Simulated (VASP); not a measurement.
# NiO2 (P-3m1) in VASP: relaxation of shape and atoms at fixed volume with r2SCAN

Aim: the relaxation of shape and atoms at fixed volume of NiO2 with r2SCAN.

Everything below comes from runs of VASP 6.6.1. Logs are shortened: lines on timing, memory, paths and dates and some standing lists are left out, and cuts for length are marked.

### Step 1. The cell of the first run

It takes space group P-3m1 (No. 164, trigonal). Conventional cell: a = 2.748 Å, b = 2.748 Å, c = 4.560 Å, α = 90.00°, β = 90.00°, γ = 120.00°. Ni (site symmetry -3m) has 6 O at 1.84 Å within 2.4 Å. Within 2.5 Å of O (site symmetry 3m) lie 3 Ni at 1.84 Å and 3 O at 2.44 Å.

### Step 2. Relaxation of shape and atoms at fixed volume, r2SCAN (9.94 Å³/atom)

Input file POSCAR:

```
NiO2
1.0
    2.7481921211      0.0000000000      0.0000000000
   -1.3740960606      2.3800041914      0.0000000000
    0.0000000000      0.0000000000      4.5604578211
Ni O
1 2
Direct
    0.0000000000      0.0000000000      0.5000000000
    0.6666666667      0.3333333333      0.7038965614
    0.3333333333      0.6666666667      0.2961034386
```

Input file INCAR.step1:

```
ALGO = Normal
EDIFF = 1E-5
EDIFFG = -0.005
ENCUT = 770
GGA = PE
GGA_COMPAT = False
IBRION = 2
ISIF = 3
ISMEAR = 0
LASPH = True
LCHARG = False
LREAL = False
LWAVE = True
NELM = 120
NELMIN = 4
NSW = 100
PREC = Accurate
SIGMA = 0.02
```

Input file INCAR.step2:

```
ALGO = Normal
EDIFF = 1E-7
EDIFFG = -0.01
ENCUT = 770
GGA_COMPAT = False
IBRION = 2
ISIF = 4
ISMEAR = 0
ISTART = 1
LASPH = True
LCHARG = False
LMIXTAU = True
LREAL = False
LWAVE = False
METAGGA = R2SCAN
NELM = 120
NELMIN = 4
NSW = 50
PREC = Accurate
SIGMA = 0.02
```

Input file KPOINTS:

```
k-points
0
Gamma
  12 12 6
```

Potentials or basis: VASP PAW PBE potentials, release 64 (Ni_sv_GW, O).

Command:

```
$ cat potpaw_PBE.64/Ni_sv_GW/POTCAR potpaw_PBE.64/O/POTCAR > POTCAR
$ cp INCAR.step1 INCAR
$ mpirun -np 1 vasp_std > vasp.out
$ cp INCAR.step2 INCAR
$ mpirun -np 1 vasp_std > vasp.out
```

OUTCAR:

```text
EDIFF = 1E-7
   EDIFFG = -0.01
   ENCUT = 770
   IBRION = 2
   ISIF = 4
   ISMEAR = 0
   ISTART = 1
   LASPH = True
   LREAL = False
   METAGGA = R2SCAN
   NELM = 120
   NELMIN = 4
   NSW = 50
   PREC = Accurate

 ion  position               nearest neighbor table
   1  0.000  0.000  0.500-   2 1.84   3 1.84   2 1.84   3 1.84   2 1.84   3 1.84
   2  0.667  0.333  0.704-   1 1.84   1 1.84   1 1.84
   3  0.333  0.667  0.296-   1 1.84   1 1.84   1 1.84

  LATTYP: Found a hexagonal cell.
 ALAT       =     2.7481921211
 C/A-ratio  =     1.6594392314

  Lattice vectors:

 A1 = (   2.7481921211,   0.0000000000,   0.0000000000)
 A2 = (  -1.3740960606,   2.3800041914,   0.0000000000)
 A3 = (   0.0000000000,   0.0000000000,   4.5604578211)

Analysis of symmetry for initial positions (statically):
=====================================================================
 Subroutine PRICEL returns:
 Original cell was already a primitive cell.

 Routine SETGRP: Setting up the symmetry group for a
 hexagonal supercell.

 Subroutine GETGRP returns: Found 12 space group operations
 (whereof 12 operations were pure point group operations)
 out of a pool of 24 trial point group operations.

The static configuration has the point symmetry D_3d.

Analysis of symmetry for dynamics (positions and initial velocities):
=====================================================================
 Subroutine PRICEL returns:
 Original cell was already a primitive cell.

 Routine SETGRP: Setting up the symmetry group for a
 hexagonal supercell.

 Subroutine GETGRP returns: Found 12 space group operations
 (whereof 12 operations were pure point group operations)
 out of a pool of 24 trial point group operations.

The dynamic configuration has the point symmetry D_3d.

 Subroutine INISYM returns: Found 12 space group operations
 (whereof 12 operations are pure point group operations),
 and found     1 'primitive' translations

----------------------------------------------------------------------------------------

                                     Primitive cell

  volume of cell :      29.8286

  direct lattice vectors                    reciprocal lattice vectors
     2.748192121  0.000000000  0.000000000     0.363875579  0.210083664  0.000000000
[... 95 lines left out ...]
   ISYM   =      2    0-nonsym 1-usesym 2-fastsym
   POTIM  = 0.5000    time-step for ionic-motion
   TEBEG  =    0.0;   TEEND  =   0.0 temperature during run
   PSTRESS=    0.0 pullay stress
   NELECT =      30.0000    total number of electrons
   NUPDOWN=      -1.0000    fix difference up-down
   EMIN   =  10.00;   EMAX   =-10.00  energy-range for DOS
   EFERMI =   0.00;   METHOD = LEGACY
   ISMEAR =     0;   SIGMA  =   0.02  broadening in eV -4-tet -1-fermi 0-gaus
   EFERMI_NEDOS =   21; number of points for ismear=-14 and -15
   IALGO  =     38    algorithm
   IMIX   =      4    mixing-type and parameters
     AMIX     =   0.40;   BMIX     =  1.00
     AMIX_MAG =   1.60;   BMIX_MAG =  1.00
  volume/ion in A,a.u.               =       9.94        67.10
  Fermi-wavevector in a.u.,A,eV,Ry     =   1.640228  3.099581 36.604396  2.690347
  Thomas-Fermi vector in A             =   2.730901
   LORBIT       =      0    0 simple, 1 ext, 2 COOP (PROOUT), +10 PAW based schemes
   METAGGA = R2SCAN    functional components
   LHFCALC =     F    Hartree Fock is set to
   AEXX    =    0.0000 exact exchange contribution
   IVDW    =     0    specifies the selected vdW correction
   LEPSILON=     F    determine dielectric tensor
   LRPA    =     F    only Hartree local field effects (RPA)
 conjugate gradient relaxation of ions
 non-spin polarized calculation
 Gauss-broadening in eV      SIGMA  =   0.02
  energy-cutoff  :      770.00
  volume of cell :       29.83
 maximum number of plane-waves:      1472
 NGX is ok and might be reduce to    28
   NGX = 13   NGY = 13   NGZ = 21

--------------------------------------- Ionic step        1  -------------------------------------------

 number of electron      29.9999999 magnetization

 Free energy of the ion-electron system (eV)
  ---------------------------------------------------
  ext. energy  EPLUGINS =         0.00000000
  ---------------------------------------------------
  free energy    TOTEN  =       -27.54419214 eV

  energy without entropy =      -27.54419214  energy(sigma->0) =      -27.54419214

------------------------ aborting loop because EDIFF is reached ----------------------------------------

  FORCE on cell =-STRESS in cart. coord.  units (eV):
  Direction    XX          YY          ZZ          XY          YZ          ZX
  --------------------------------------------------------------------------------------
  -------------------------------------------------------------------------------------
  Total        1.6878784      1.6878784      0.9629796     -0.0000000     -0.0000000     -0.0000000
  in kB       90.6605779     90.6605779     51.7242760     -0.0000000     -0.0000000     -0.0000000
  external PRESSURE =      77.6818106 kB  Pullay stress =       0.0000000 kB
[... 135 lines left out ...]
--------------------------------------- Ionic step        5  -------------------------------------------

 number of electron      30.0000009 magnetization

 Free energy of the ion-electron system (eV)
  ---------------------------------------------------
  ext. energy  EPLUGINS =         0.00000000
  ---------------------------------------------------
  free energy    TOTEN  =       -27.56801223 eV

  energy without entropy =      -27.56801223  energy(sigma->0) =      -27.56801223

 E-fermi :   2.5163     XC(G=0): -12.1256

 val. band max:        2.1416451916   @ k =   0.0833   0.0833   0.5000
 cond. band min:       3.5106113212   @ k =   0.2500   0.0000   0.3333
 fundamental gap:      1.3689661297
 Fermi energy:         2.5163172758

 k-point     1 :       0.0000    0.0000    0.0000
  band No.  band energies     occupation
      1    -105.7790      2.00000
      2     -64.7313      2.00000
      3     -64.7313      2.00000
      4     -64.4839      2.00000
      5     -18.5158      2.00000
      6     -15.9531      2.00000
[... 505 lines left out ...]
      6     -16.0450      2.00000
[... 11 lines left out ...]
     18      12.4547      0.00000
     19      15.5788      0.00000

 [... further k-points ...]

------------------------ aborting loop because EDIFF is reached ----------------------------------------

  FORCE on cell =-STRESS in cart. coord.  units (eV):
  Direction    XX          YY          ZZ          XY          YZ          ZX
  --------------------------------------------------------------------------------------
  -------------------------------------------------------------------------------------
  Total        0.0414001      0.0414001      0.0661194     -0.0000000      0.0000000      0.0000000
  in kB        2.2237107      2.2237107      3.5514563     -0.0000000      0.0000000      0.0000000
  external PRESSURE =       2.6662926 kB  Pullay stress =       0.0000000 kB
[... 18 lines left out ...]
  FREE ENERGIE OF THE ION-ELECTRON SYSTEM (eV)
  ---------------------------------------------------
  free  energy   TOTEN  =       -27.5680122258 eV

  energy  without entropy=      -27.5680122258  energy(sigma->0) =      -27.56801223

 reached required accuracy - stopping structural energy minimisation
```

OUTCAR.step1:

```text
EDIFF = 1E-5
   EDIFFG = -0.005
   ENCUT = 770
   GGA = PE
   IBRION = 2
   ISIF = 3
   ISMEAR = 0
   LASPH = True
   LREAL = False
[... 937 lines left out ...]
  -------------------------------------------------------------------------------------
  Total       -0.0030149     -0.0030149      0.0145131      0.0000000      0.0000000      0.0000000
  in kB       -0.1463226     -0.1463226      0.7043660      0.0000000      0.0000000      0.0000000
  external PRESSURE =       0.1372403 kB  Pullay stress =       0.0000000 kB
[... 18 lines left out ...]
  FREE ENERGIE OF THE ION-ELECTRON SYSTEM (eV)
  ---------------------------------------------------
  free  energy   TOTEN  =       -18.5066442298 eV

  energy  without entropy=      -18.5066442298  energy(sigma->0) =      -18.50664423

 reached required accuracy - stopping structural energy minimisation
```

OSZICAR.step1:

```text
N       E                     dE             d eps       ncg     rms          rms(c)
DAV:   1     0.399469783167E+03    0.39947E+03   -0.23699E+04  5785   0.646E+03
DAV:   2     0.372022493585E+01   -0.39575E+03   -0.37927E+03  5980   0.116E+03
[... 275 lines left out ...]
  33 F= -.18506644E+02 E0= -.18506644E+02  d E =-.114374E-04
       N       E                     dE             d eps       ncg     rms          rms(c)
DAV:   1    -0.185066457044E+02    0.48938E-07   -0.13950E-04  5154   0.905E-01    0.120E-02
DAV:   2    -0.185066473899E+02   -0.16855E-05   -0.28862E-05  1946   0.489E-01    0.166E-02
DAV:   3    -0.185066443294E+02    0.30605E-05   -0.15495E-05  1900   0.350E-01    0.380E-03
DAV:   4    -0.185066442298E+02    0.99556E-07   -0.14475E-06  1900   0.596E-02
  34 F= -.18506644E+02 E0= -.18506644E+02  d E =-.114599E-04
```

It took 30 min on 1 thread of Intel Xeon 6975P-C (Granite Rapids), shared host; peak memory 0.29 GiB.

What came out:

| Item | Value |
| --- | --- |
| Free energy | -27.5680 eV |
| Energy gained by relaxing | 7.9 meV/atom |
| Ionic steps | 5 |
| Pressure after relaxing | 0.3 GPa |
| Largest force after relaxing | 0.007 eV/Å |
| Band gap on the k mesh | 1.37 eV (least direct gap 1.56 eV) |

Forces on the atoms (eV/Å):
```
Ni   0.000  0.000  0.000
O    0.000  0.000 -0.007
O    0.000  0.000  0.007
```

Stress tensor (GPa, compression positive):
```
0.22 0.00 0.00
0.00 0.22 0.00
0.00 0.00 0.36
```

Step by step:
```csv
step,energy change (eV),largest force (eV/Å),pressure (GPa),volume (Å³)
1,0.0000,0.5274,7.77,29.83
2,-0.0188,0.0214,2.79,29.83
3,-0.0196,0.1143,1.47,29.83
4,-0.0234,0.0428,0.63,29.83
5,-0.0238,0.0073,0.27,29.83
```

Final structure:
```
Ni O
1.0
     2.78090    0.00000    0.00000
    -1.39045    2.40833    0.00000
     0.00000    0.00000    4.45382
Ni O
1 2
Direct
  0.00000 0.00000 0.50000
  0.66667 0.33333 0.71091
  0.33333 0.66667 0.28909
```

Caveat: the PAW data sets were made with another functional, which shifts forces and pressure a little; the run has no spin polarisation. A k mesh can miss the band edges.
